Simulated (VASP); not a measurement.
# Zr3GeTe4 (Im-3m) in VASP: single point with PBE

Aim: the single point of Zr3GeTe4 with PBE.

Everything below comes from runs of VASP 6.6.1. Logs are shortened: lines on timing, memory, paths and dates and some standing lists are left out, and cuts for length are marked.

### 1 The cell of the first run

Symmetry: Im-3m, No. 229, cubic system. Conventional cell: a = 7.229 Å, b = 7.229 Å, c = 7.229 Å, α = 90.00°, β = 90.00°, γ = 90.00°. Zr (site symmetry 4/mmm) has 8 Te at 3.13 Å and 4 Zr at 3.61 Å and 2 Ge at 3.61 Å within 4.1 Å. Ge (site symmetry m-3m) has 8 Te at 3.13 Å and 6 Zr at 3.61 Å within 4.1 Å. Within 4.1 Å of Te (site symmetry -3m) lie 6 Zr at 3.13 Å and 2 Ge at 3.13 Å and 6 Te at 3.61 Å.

The cell was generated, and may not be a known phase.

### 2 Single point, PBE

The input, INCAR:

```
PREC = Accurate
ENCUT = 500
EDIFF = 1E-6
ISMEAR = 0
SIGMA = 0.2
LREAL = False
LASPH = True
NELM = 120
ALGO = Normal
ISIF = 2
LWAVE = False
LCHARG = True
GGA = PE
LELF = True
LVHAR = True
NBANDS = 47
GGA_COMPAT = False
```

The input, KPOINTS:

```
Automatic mesh
0
Gamma
  3 3 3
```

The input, POSCAR:

```
Zr3GeTe4
1.0
   -3.6145966904      3.6145966904      3.6145966904
    3.6145966904     -3.6145966904      3.6145966904
    3.6145966904      3.6145966904     -3.6145966904
Zr Ge Te
3 1 4
Direct
    0.0000000000      0.5000000000      0.5000000000
    0.5000000000      0.0000000000      0.5000000000
    0.5000000000      0.5000000000      0.0000000000
    0.0000000000      0.0000000000      0.0000000000
    0.5000000000      0.5000000000      0.5000000000
    0.0000000000      0.0000000000      0.5000000000
    0.0000000000      0.5000000000      0.0000000000
    0.5000000000      0.0000000000      0.0000000000
```

Potentials or basis: VASP PAW PBE potentials, release 64 (Zr_sv, Ge_d, Te).

Run with:

```sh
> cat potpaw_PBE.64/Zr_sv/POTCAR potpaw_PBE.64/Ge_d/POTCAR potpaw_PBE.64/Te/POTCAR > POTCAR
> mpirun -np 1 vasp_std > vasp.out
```

OUTCAR:

```text
PREC = Accurate
   ENCUT = 500
   EDIFF = 1E-6
   ISMEAR = 0
   LREAL = False
   LASPH = True
   NELM = 120
   ISIF = 2
   GGA = PE

 ion  position               nearest neighbor table
   1  0.000  0.500  0.500-   5 3.13   6 3.13   7 3.13   8 3.13   7 3.13   6 3.13   5 3.13   8 3.13
                             2 3.61   3 3.61   2 3.61   3 3.61
   2  0.500  0.000  0.500-   5 3.13   6 3.13   7 3.13   8 3.13   8 3.13   5 3.13   6 3.13   7 3.13
                             3 3.61   1 3.61   1 3.61   3 3.61
   3  0.500  0.500  0.000-   5 3.13   6 3.13   7 3.13   8 3.13   5 3.13   8 3.13   7 3.13   6 3.13
                             2 3.61   1 3.61   1 3.61   2 3.61
   4  0.000  0.000  0.000-   5 3.13   6 3.13   7 3.13   8 3.13   6 3.13   7 3.13   8 3.13   5 3.13

   5  0.500  0.500  0.500-   1 3.13   2 3.13   3 3.13   4 3.13   3 3.13   2 3.13   1 3.13   4 3.13
                             7 3.61   8 3.61   8 3.61   7 3.61   6 3.61   6 3.61
   6  0.000  0.000  0.500-   1 3.13   2 3.13   3 3.13   4 3.13   4 3.13   1 3.13   2 3.13   3 3.13
                             7 3.61   7 3.61   8 3.61   8 3.61   5 3.61   5 3.61
   7  0.000  0.500  0.000-   1 3.13   2 3.13   3 3.13   4 3.13   1 3.13   4 3.13   3 3.13   2 3.13
                             6 3.61   6 3.61   8 3.61   5 3.61   8 3.61   5 3.61
   8  0.500  0.000  0.000-   1 3.13   2 3.13   3 3.13   4 3.13   2 3.13   3 3.13   4 3.13   1 3.13
                             6 3.61   5 3.61   7 3.61   6 3.61   7 3.61   5 3.61

  LATTYP: Found a body centered cubic cell.
 ALAT       =     7.2291933808

  Lattice vectors:

 A1 = (  -3.6145966904,   3.6145966904,   3.6145966904)
 A2 = (   3.6145966904,  -3.6145966904,   3.6145966904)
 A3 = (   3.6145966904,   3.6145966904,  -3.6145966904)

Analysis of symmetry for initial positions (statically):
=====================================================================
 Subroutine PRICEL returns:
 Original cell was already a primitive cell.

 Routine SETGRP: Setting up the symmetry group for a
 body centered cubic supercell.

 Subroutine GETGRP returns: Found 48 space group operations
 (whereof 48 operations were pure point group operations)
 out of a pool of 48 trial point group operations.

The static configuration has the point symmetry O_h .

Analysis of symmetry for dynamics (positions and initial velocities):
=====================================================================
 Subroutine PRICEL returns:
 Original cell was already a primitive cell.

 Routine SETGRP: Setting up the symmetry group for a
 body centered cubic supercell.

 Subroutine GETGRP returns: Found 48 space group operations
 (whereof 48 operations were pure point group operations)
 out of a pool of 48 trial point group operations.

The dynamic configuration has the point symmetry O_h .

 Subroutine INISYM returns: Found 48 space group operations
 (whereof 48 operations are pure point group operations),
 and found     1 'primitive' translations

----------------------------------------------------------------------------------------

                                     Primitive cell

  volume of cell :     188.9033

  direct lattice vectors                    reciprocal lattice vectors
    -3.614596690  3.614596690  3.614596690     0.000000000  0.138328019  0.138328019
     3.614596690 -3.614596690  3.614596690     0.138328019  0.000000000  0.138328019
     3.614596690  3.614596690 -3.614596690     0.138328019  0.138328019  0.000000000

  length of vectors
     6.260665117  6.260665117  6.260665117     0.195625361  0.195625361  0.195625361

  position of ions in fractional coordinates (direct lattice)
     0.000000000  0.500000000  0.500000000
     0.500000000  0.000000000  0.500000000
     0.500000000  0.500000000  0.000000000
     0.000000000  0.000000000  0.000000000
     0.500000000  0.500000000  0.500000000
     0.000000000  0.000000000  0.500000000
     0.000000000  0.500000000  0.000000000
     0.500000000  0.000000000  0.000000000

  ion indices of the primitive-cell ions
   primitive index   ion index
                 1           1
                 2           2
                 3           3
                 4           4
                 5           5
                 6           6
                 7           7
                 8           8

----------------------------------------------------------------------------------------

 KPOINTS: Automatic mesh

Automatic generation of k-mesh.
 Grid dimensions read from file:
 generate k-points for:    3    3    3

 Generating k-lattice:

  Cartesian coordinates                     Fractional coordinates (reciprocal lattice)
     0.000000000  0.046109340  0.046109340     0.333333333  0.000000000  0.000000000
     0.046109340  0.000000000  0.046109340     0.000000000  0.333333333  0.000000000
     0.046109340  0.046109340  0.000000000     0.000000000  0.000000000  0.333333333

  Length of vectors
     0.065208454  0.065208454  0.065208454

  Shift w.r.t. Gamma in fractional coordinates (k-lattice)
     0.000000000  0.000000000  0.000000000

 Subroutine IBZKPT returns following result:
 ===========================================

 Found      4 irreducible k-points:

 Following reciprocal coordinates:
            Coordinates               Weight
  0.000000  0.000000  0.000000      1.000000
  0.333333  0.000000  0.000000     12.000000
  0.333333  0.333333  0.000000      8.000000
 -0.333333  0.333333  0.333333      6.000000
   k-points           NKPTS =      4   k-points in BZ     NKDIM =      4   number of bands    NBANDS=     47
   number of dos      NEDOS =    301   number of ions     NIONS =      8
   total plane-waves  NPLWV = 110592
   dimension x,y,z NGX =    48 NGY =   48 NGZ =   48
   dimension x,y,z NGXF=    96 NGYF=   96 NGZF=   96
   ions per type =               3   1   4
   NGX,Y,Z   is equivalent  to a cutoff of  12.75, 12.75, 12.75 a.u.
   NGXF,Y,Z  is equivalent  to a cutoff of  25.49, 25.49, 25.49 a.u.
 SYSTEM =  unknown system
   PREC   = accura    normal or accurate (medium, high low for compatibility)
   ISTART =      0    job   : 0-new  1-cont  2-samecut
   ICHARG =      2    charge: 1-file 2-atom 10-const
   ISPIN  =      1    spin polarized calculation?
   LNONCOLLINEAR =      F non collinear calculations
   LSORBIT =      F    spin-orbit coupling
   LASPH  =      T    aspherical Exc in radial PAW
   ENCUT  =  500.0 eV  36.75 Ry    6.06 a.u.  11.41 11.41 11.41*2*pi/ulx,y,z
   NELM   =    120;   NELMIN=  2; NELMDL= -5     # of ELM steps
   EDIFF  = 0.1E-05   stopping-criterion for ELM
   LREAL  =      F    real-space projection
   EDIFFG = 0.1E-04   stopping-criterion for IOM
   NSW    =      0    number of steps for IOM
   IBRION =     -1    ionic relax: 0-MD 1-quasi-New 2-CG
   NFREE  =      0    steps in history (QN), initial steepest desc. (CG)
   ISIF   =      2    stress and relaxation
   ISYM   =      2    0-nonsym 1-usesym 2-fastsym
   POTIM  = 0.5000    time-step for ionic-motion
   TEBEG  =    0.0;   TEEND  =   0.0 temperature during run
   PSTRESS=    0.0 pullay stress
   NELECT =      74.0000    total number of electrons
   NUPDOWN=      -1.0000    fix difference up-down
   EMIN   =  10.00;   EMAX   =-10.00  energy-range for DOS
   EFERMI =   0.00;   METHOD = LEGACY
   ISMEAR =     0;   SIGMA  =   0.20  broadening in eV -4-tet -1-fermi 0-gaus
   EFERMI_NEDOS =   21; number of points for ismear=-14 and -15
   IALGO  =     38    algorithm
   IMIX   =      4    mixing-type and parameters
     AMIX     =   0.40;   BMIX     =  1.00
     AMIX_MAG =   1.60;   BMIX_MAG =  1.00
  volume/ion in A,a.u.               =      23.61       159.35
  Fermi-wavevector in a.u.,A,eV,Ry     =   1.197859  2.263625 19.522527  1.434865
  Thomas-Fermi vector in A             =   2.333763
   LORBIT       =      0    0 simple, 1 ext, 2 COOP (PROOUT), +10 PAW based schemes
   GGA     = PE    functional components
   LHFCALC =     F    Hartree Fock is set to
   AEXX    =    0.0000 exact exchange contribution
   IVDW    =     0    specifies the selected vdW correction
   LEPSILON=     F    determine dielectric tensor
   LRPA    =     F    only Hartree local field effects (RPA)
 non-spin polarized calculation
 Gauss-broadening in eV      SIGMA  =   0.20
  energy-cutoff  :      500.00
  volume of cell :      188.90
 maximum number of plane-waves:      4812
 NGX is ok and might be reduce to    48

 number of electron      73.9999990 magnetization

 Free energy of the ion-electron system (eV)
  ---------------------------------------------------
  ext. energy  EPLUGINS =         0.00000000
  ---------------------------------------------------
  free energy    TOTEN  =       -45.68050509 eV

  energy without entropy =      -45.61590374  energy(sigma->0) =      -45.64820442

 E-fermi :   9.6261     XC(G=0): -10.8571

 val. band max:        9.4681010851   @ k =  -0.3333   0.3333   0.3333
 cond. band min:       9.6884188566   @ k =   0.0000   0.0000   0.0000
 fundamental gap:      0.2203177715
 Fermi energy:         9.6261337387

 k-point     1 :       0.0000    0.0000    0.0000
  band No.  band energies     occupation
      1     -40.1460      2.00000
      2     -40.1301      2.00000
      3     -40.1301      2.00000
      4     -18.2470      2.00000
      5     -18.2470      2.00000
      6     -18.2470      2.00000
[... 39 lines left out ...]
     46      11.0574      0.00000
     47      11.0574      0.00000

 k-point     2 :       0.3333    0.0000    0.0000
  band No.  band energies     occupation
      1     -40.1426      2.00000
      2     -40.1335      2.00000
      3     -40.1302      2.00000
      4     -18.2481      2.00000
      5     -18.2081      2.00000
      6     -18.2049      2.00000
[... 39 lines left out ...]
     46      12.1426      0.00000
     47      12.2970      0.00000

 k-point     3 :       0.3333    0.3333    0.0000
  band No.  band energies     occupation
      1     -40.1380      2.00000
      2     -40.1380      2.00000
      3     -40.1303      2.00000
      4     -18.2120      2.00000
      5     -18.2077      2.00000
      6     -18.2077      2.00000
[... 39 lines left out ...]
     46      11.9219      0.00000
     47      12.2514      0.00000

 k-point     4 :      -0.3333    0.3333    0.3333
  band No.  band energies     occupation
      1     -40.1416      2.00000
      2     -40.1379      2.00000
      3     -40.1268      2.00000
      4     -18.2522      2.00000
      5     -18.2522      2.00000
      6     -18.2155      2.00000
[... 39 lines left out ...]
     46      12.1980      0.00000
     47      12.1980      0.00000

------------------------ aborting loop because EDIFF is reached ----------------------------------------

  FORCE on cell =-STRESS in cart. coord.  units (eV):
  Direction    XX          YY          ZZ          XY          YZ          ZX
  --------------------------------------------------------------------------------------
  -------------------------------------------------------------------------------------
  Total       -0.5075321     -0.5075321     -0.5075321     -0.0000000      0.0000000     -0.0000000
  in kB       -4.3046176     -4.3046176     -4.3046176     -0.0000000      0.0000000     -0.0000000
  external PRESSURE =      -4.3046176 kB  Pullay stress =       0.0000000 kB

 VOLUME and BASIS-vectors are now :
 -----------------------------------------------------------------------------
  energy-cutoff  :      500.00
  volume of cell :      188.90
      direct lattice vectors                 reciprocal lattice vectors
    -3.614596690  3.614596690  3.614596690     0.000000000  0.138328019  0.138328019
     3.614596690 -3.614596690  3.614596690     0.138328019  0.000000000  0.138328019
     3.614596690  3.614596690 -3.614596690     0.138328019  0.138328019  0.000000000

 POSITION                                       TOTAL-FORCE (eV/Angst)
 -----------------------------------------------------------------------------------
      3.61460      0.00000      0.00000        -0.000000     -0.000000      0.000000
      0.00000      3.61460      0.00000         0.000000     -0.000000     -0.000000
      0.00000      0.00000      3.61460         0.000000      0.000000     -0.000000
      0.00000      0.00000      0.00000        -0.000000      0.000000      0.000000
      1.80730      1.80730      1.80730        -0.000000      0.000000      0.000000
      1.80730      1.80730     -1.80730         0.000000      0.000000      0.000000
      1.80730     -1.80730      1.80730        -0.000000      0.000000      0.000000
     -1.80730      1.80730      1.80730        -0.000000      0.000000     -0.000000
 -----------------------------------------------------------------------------------
    total drift:                               -0.000000     -0.000000      0.000000

  FREE ENERGIE OF THE ION-ELECTRON SYSTEM (eV)
  ---------------------------------------------------
  free  energy   TOTEN  =       -45.6805050898 eV

  energy  without entropy=      -45.6159037438  energy(sigma->0) =      -45.64820442
```

Run time: 68 s. Hardware: 1 thread of Intel Xeon 8481C, shared host; peak memory 0.33 GiB.

What came out:

| Property | Result |
| --- | --- |
| Free energy | -45.6805 eV |
| Pressure | -0.4 GPa |
| Band gap on the k mesh | zero (filled and empty bands touch) |

Levels at points of the mesh, in eV from the Fermi level:
| k point | band 35 | band 36 | band 37 | band 38 | band 39 | band 40 |
| --- | --- | --- | --- | --- | --- | --- |
| (0.00, 0.00, 0.00) | -0.59 | -0.34 | 0.06 | 0.06 | 0.26 | 0.26 |

Caveat: the k points lie up to 0.41 Å⁻¹ apart; spin-orbit coupling is left out, which moves the levels of the heavy elements.

The gap in the log of VASP goes by the Fermi energy; the results here count the filled bands.